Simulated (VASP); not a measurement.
# Ge2CN4 (Pm) in VASP: single point with PBE

Aim: the single point of Ge2CN4 with PBE.

Everything below comes from runs of VASP 6.6.1. Logs are shortened: lines on timing, memory, paths and dates and some standing lists are left out, and cuts for length are marked.

## Step 1: The cell of the first run

It takes space group Pm (No. 6, monoclinic). The conventional cell has a = 7.313 Å, b = 2.924 Å, c = 7.394 Å, α = 90.00°, β = 116.96°, γ = 90.00°. Within 2.4 Å of Ge (site symmetry m) lie 4 N at 1.77 to 1.86 Å. Ge (site symmetry m) has 4 N at 1.76 to 1.84 Å within 2.3 Å. Ge (site symmetry m) has 5 N at 1.83 to 2.41 Å within 2.5 Å. Within 2.4 Å of Ge (site symmetry m) lie 4 N at 1.84 to 1.93 Å. Within 1.9 Å of C (site symmetry m) lie 4 N at 1.42 to 1.71 Å. C (site symmetry m) has 4 N at 1.39 to 1.75 Å within 1.9 Å. N (site symmetry m) has 3 Ge at 1.80 to 1.84 Å within 2.4 Å. N (site symmetry m) has 2 C at 1.43 to 1.44 Å and 1 Ge at 1.84 Å within 1.9 Å.

## Step 2: Single point, PBE

Input file INCAR:

```
ALGO = Normal
EDIFF = 1E-7
ENCUT = 520
GGA = PE
ISIF = 2
ISMEAR = -1
LASPH = T
LCHARG = F
LREAL = F
LWAVE = F
NBANDS = 65
NELM = 100
PREC = Accurate
SIGMA = 0.02
```

Input file KPOINTS:

```
k-points
0
Gamma
  4 8 4
```

Input file POSCAR:

```
Ge2CN4
1.0
    7.3106396732      0.0000000000     -0.1717922171
    0.0000000000      2.9236568986      0.0000000000
   -3.8042508621      0.0000000000      6.6812448575
Ge C N
4 2 8
Direct
    0.6227667428      0.5000000000      0.8316518308
    0.8300594573      0.0000000000      0.2469978834
    0.2671774587      0.5000000000      0.4143887799
    0.1503902082      0.5000000000      0.7750105225
    0.7407120286      0.0000000000      0.5574188941
    0.4173907779      0.0000000000      0.2004852922
    0.3360763443      0.5000000000      0.6804753677
    0.6429989126      0.0000000000      0.3404723229
    0.6514012018      0.5000000000      0.6045828634
    0.7348872715      0.0000000000      0.9802051933
   -0.0327158475      0.0000000000      0.6836129834
    0.9855547561      0.5000000000      0.3448402390
    0.2850553919      0.0000000000      0.2808220781
    0.3682452959      0.5000000000      0.0590357494
```

Potentials or basis: VASP PAW PBE potentials, release 64 (Ge_d, C, N).

The run is started by

```sh
> cat potpaw_PBE.64/Ge_d/POTCAR potpaw_PBE.64/C/POTCAR potpaw_PBE.64/N/POTCAR > POTCAR
> mpirun -np 1 vasp_std > vasp.out
```

OUTCAR:

```text
EDIFF = 1E-7
   ENCUT = 520
   GGA = PE
   ISIF = 2
   ISMEAR = -1
   LASPH = T
   LREAL = F
   NELM = 100
   PREC = Accurate

 ion  position               nearest neighbor table
   1  0.623  0.500  0.832-  10 1.77  10 1.77   7 1.80   9 1.86   3 2.91
   2  0.830  0.000  0.247-  12 1.76  12 1.76  10 1.79   8 1.84
   3  0.267  0.500  0.414-  13 1.83  13 1.83   7 1.84  12 1.84   1 2.91
   4  0.150  0.500  0.775-   7 1.84  11 1.86  11 1.86  14 1.93
   5  0.741  0.000  0.557-  11 1.42   8 1.44   9 1.71   9 1.71
   6  0.417  0.000  0.200-  13 1.39   8 1.43  14 1.75  14 1.75
   7  0.336  0.500  0.680-   1 1.80   3 1.84   4 1.84
   8  0.643  0.000  0.340-   6 1.43   5 1.44   2 1.84
   9  0.651  0.500  0.605-   5 1.71   5 1.71   1 1.86
  10  0.735  0.000  0.980-   1 1.77   1 1.77   2 1.79
  11  0.967  0.000  0.684-   5 1.42   4 1.86   4 1.86
  12  0.986  0.500  0.345-   2 1.76   2 1.76   3 1.84
  13  0.285  0.000  0.281-   6 1.39   3 1.83   3 1.83
  14  0.368  0.500  0.059-   6 1.75   6 1.75   4 1.93

  LATTYP: Found a simple monoclinic cell.
 ALAT       =     7.3126578614
 B/A-ratio  =     0.3998076970
 C/A-ratio  =     1.0110911066
 COS(beta)  =    -0.4534224301

  Lattice vectors:

 A1 = (   7.3106396732,   0.0000000000,  -0.1717922171)
 A2 = (   0.0000000000,  -2.9236568986,   0.0000000000)
 A3 = (  -3.5063888111,   0.0000000000,  -6.5094526404)

Analysis of symmetry for initial positions (statically):
=====================================================================
 Subroutine PRICEL returns:
 Original cell was already a primitive cell.

 Routine SETGRP: Setting up the symmetry group for a
 simple monoclinic supercell.

 Subroutine GETGRP returns: Found  2 space group operations
 (whereof  2 operations were pure point group operations)
 out of a pool of  4 trial point group operations.

The static configuration has the point symmetry C_1h.

Analysis of symmetry for dynamics (positions and initial velocities):
=====================================================================
 Subroutine PRICEL returns:
 Original cell was already a primitive cell.

 Routine SETGRP: Setting up the symmetry group for a
 simple monoclinic supercell.

 Subroutine GETGRP returns: Found  2 space group operations
 (whereof  2 operations were pure point group operations)
 out of a pool of  4 trial point group operations.

The dynamic configuration has the point symmetry C_1h.
[... 135 lines left out ...]
   NUPDOWN=      -1.0000    fix difference up-down
   EMIN   =  10.00;   EMAX   =-10.00  energy-range for DOS
   EFERMI =   0.00;   METHOD = LEGACY
   ISMEAR =    -1;   SIGMA  =   0.02  broadening in eV -4-tet -1-fermi 0-gaus
   EFERMI_NEDOS =   21; number of points for ismear=-14 and -15
   IALGO  =     38    algorithm
   IMIX   =      4    mixing-type and parameters
     AMIX     =   0.40;   BMIX     =  1.00
     AMIX_MAG =   1.60;   BMIX_MAG =  1.00
  volume/ion in A,a.u.               =      10.06        67.91
  Fermi-wavevector in a.u.,A,eV,Ry     =   1.479527  2.795901 29.783160  2.189001
  Thomas-Fermi vector in A             =   2.593674
   LORBIT       =      0    0 simple, 1 ext, 2 COOP (PROOUT), +10 PAW based schemes
   GGA     = PE    functional components
   LHFCALC =     F    Hartree Fock is set to
   AEXX    =    0.0000 exact exchange contribution
   IVDW    =     0    specifies the selected vdW correction
   LEPSILON=     F    determine dielectric tensor
   LRPA    =     F    only Hartree local field effects (RPA)
 non-spin polarized calculation
  energy-cutoff  :      520.00
  volume of cell :      140.89
 maximum number of plane-waves:      3826
   NGX = 27   NGY = 11   NGZ = 29

 number of electron     104.0000022 magnetization

 Free energy of the ion-electron system (eV)
  ---------------------------------------------------
  ext. energy  EPLUGINS =         0.00000000
  ---------------------------------------------------
  free energy    TOTEN  =       -96.98109624 eV

  energy without entropy =      -96.98109624  energy(sigma->0) =      -96.98109624

 E-fermi :   6.5240     XC(G=0): -11.4575

 val. band max:        6.0403955808   @ k =   0.5000   0.0000   0.2500
 cond. band min:       7.2935261689   @ k =   0.0000   0.0000   0.0000
 fundamental gap:      1.2531305881
 Fermi energy:         6.5240387509

 k-point     1 :       0.0000    0.0000    0.0000
  band No.  band energies     occupation
      1     -18.9112      2.00000
      2     -18.7526      2.00000
      3     -18.7214      2.00000
      4     -18.6749      2.00000
      5     -18.6272      2.00000
      6     -18.5882      2.00000
[... 1597 lines left out ...]
     63      13.2801      0.00000
     64      13.6150      0.00000

 [... further k-points ...]

 [bands above 64 left out]

------------------------ aborting loop because EDIFF is reached ----------------------------------------

  FORCE on cell =-STRESS in cart. coord.  units (eV):
  Direction    XX          YY          ZZ          XY          YZ          ZX
  --------------------------------------------------------------------------------------
  -------------------------------------------------------------------------------------
  Total        5.2536229      5.1999502      5.3549619      0.0000000      0.0000000      0.0633294
  in kB       59.7420946     59.1317499     60.8944803      0.0000000      0.0000000      0.7201560
  external PRESSURE =      59.9227749 kB  Pullay stress =       0.0000000 kB

 VOLUME and BASIS-vectors are now :
 -----------------------------------------------------------------------------
  energy-cutoff  :      520.00
  volume of cell :      140.89
      direct lattice vectors                 reciprocal lattice vectors
     7.310639673  0.000000000 -0.171792217     0.138641982  0.000000000  0.078941708
     0.000000000  2.923656899  0.000000000     0.000000000  0.342037399  0.000000000
    -3.804250862  0.000000000  6.681244858     0.003564847  0.000000000  0.151702503

 POSITION                                       TOTAL-FORCE (eV/Angst)
 -----------------------------------------------------------------------------------
      1.38901      1.46183      5.44948         0.010091      0.000000      0.081437
      5.12862      0.00000      1.50766        -0.086595      0.000000     -0.064318
      0.37680      1.46183      2.72273         0.113403      0.000000      0.060696
     -1.84889      1.46183      5.15220        -0.024198      0.000000      0.053418
      3.29452      0.00000      3.59700        -0.070063      0.000000      0.088182
      2.28870      0.00000      1.26779         0.057591      0.000000     -0.209803
     -0.13177      1.46183      4.48869        -0.092942      0.000000      0.000997
      3.40549      0.00000      2.16432        -0.195651      0.000000      0.057910
      2.46217      1.46183      3.92746         0.184467      0.000000     -0.180076
      1.64355      0.00000      6.42274         0.193229      0.000000      0.063663
      4.47083      0.00000      4.40121        -0.241787      0.000000     -0.096273
      5.89318      1.46183      2.13465         0.009665      0.000000      0.190030
      1.01562      0.00000      1.82727         0.044181      0.000000     -0.254857
      2.46752      1.46183      0.33117         0.098609      0.000000      0.208996
 -----------------------------------------------------------------------------------
    total drift:                               -0.000510     -0.000000      0.001371

  FREE ENERGIE OF THE ION-ELECTRON SYSTEM (eV)
  ---------------------------------------------------
  free  energy   TOTEN  =       -96.9810962385 eV

  energy  without entropy=      -96.9810962385  energy(sigma->0) =      -96.98109624
```

OSZICAR:

```text
N       E                     dE             d eps       ncg     rms          rms(c)
DAV:   1     0.154570197277E+04    0.15457E+04   -0.45074E+04  9241   0.401E+03
DAV:   2     0.264945880594E+03   -0.12808E+04   -0.11983E+04  6540   0.114E+03
DAV:   3    -0.746964026729E+02   -0.33964E+03   -0.32584E+03  7253   0.290E+02
DAV:   4    -0.108215532525E+03   -0.33519E+02   -0.33034E+02  8045   0.106E+02
DAV:   5    -0.109466013181E+03   -0.12505E+01   -0.12433E+01  8280   0.201E+01    0.221E+01
DAV:   6    -0.969522580442E+02    0.12514E+02   -0.39941E+01 10496   0.509E+01    0.847E+00
DAV:   7    -0.970550134877E+02   -0.10276E+00   -0.49698E+00  8632   0.114E+01    0.537E+00
DAV:   8    -0.969856643425E+02    0.69349E-01   -0.47130E-01  9424   0.718E+00    0.198E+00
DAV:   9    -0.969800968853E+02    0.55675E-02   -0.93606E-02  8152   0.256E+00    0.430E-01
DAV:  10    -0.969803245348E+02   -0.22765E-03   -0.27177E-02  9687   0.128E+00    0.275E-01
DAV:  11    -0.969807845650E+02   -0.46003E-03   -0.49123E-03  8344   0.489E-01    0.114E-01
DAV:  12    -0.969810254941E+02   -0.24093E-03   -0.60588E-04  8238   0.251E-01    0.511E-02
DAV:  13    -0.969810851317E+02   -0.59638E-04   -0.13668E-04  7872   0.127E-01    0.170E-02
DAV:  14    -0.969810936499E+02   -0.85182E-05   -0.32481E-05  9248   0.613E-02    0.716E-03
DAV:  15    -0.969810954438E+02   -0.17939E-05   -0.62541E-06  7776   0.264E-02    0.302E-03
DAV:  16    -0.969810961829E+02   -0.73904E-06   -0.13128E-06  7832   0.178E-02    0.151E-03
DAV:  17    -0.969810962385E+02   -0.55634E-07   -0.39578E-07  7032   0.598E-03
   1 F= -.96981096E+02 E0= -.96981096E+02  d E =-.220155E-11
```

stdout:

```text
POSCAR found type information on POSCAR GeC N
 POSCAR found :  3 types and      14 ions
 scaLAPACK will be used
 LDA part: xc-table for (Slater+PW92), standard interpolation
 POSCAR, INCAR and KPOINTS ok, starting setup
 FFT: planning ... GRIDC
 FFT: planning ... GRID_SOFT
 FFT: planning ... GRID
 WAVECAR not read
 entering main loop
```

Wall time 8.1 min (1 thread of Intel Xeon 8481C, shared host); peak memory 0.48 GiB.

Results:

```yaml
Free_energy: -96.9811 eV
Pressure: 6.0 GPa
Largest_force: 0.260 eV/Å
Band_gap_on_the_k_mesh: 1.25 eV (least direct gap 1.29 eV)
```

Forces on the atoms (eV/Å):
```
Ge   0.010  0.000  0.081
Ge  -0.087  0.000 -0.064
Ge   0.113  0.000  0.061
Ge  -0.024  0.000  0.053
C   -0.070  0.000  0.088
C    0.058  0.000 -0.210
N   -0.093  0.000  0.001
N   -0.196  0.000  0.058
N    0.184  0.000 -0.180
N    0.193  0.000  0.064
N   -0.242  0.000 -0.096
N    0.010  0.000  0.190
N    0.044  0.000 -0.255
N    0.099  0.000  0.209
```

Stress tensor (GPa, compression positive):
```
5.97 0.00 0.07
0.00 5.91 0.00
0.07 0.00 6.09
```

Caveat: the cell stands under pressure. A k mesh can miss the band edges.
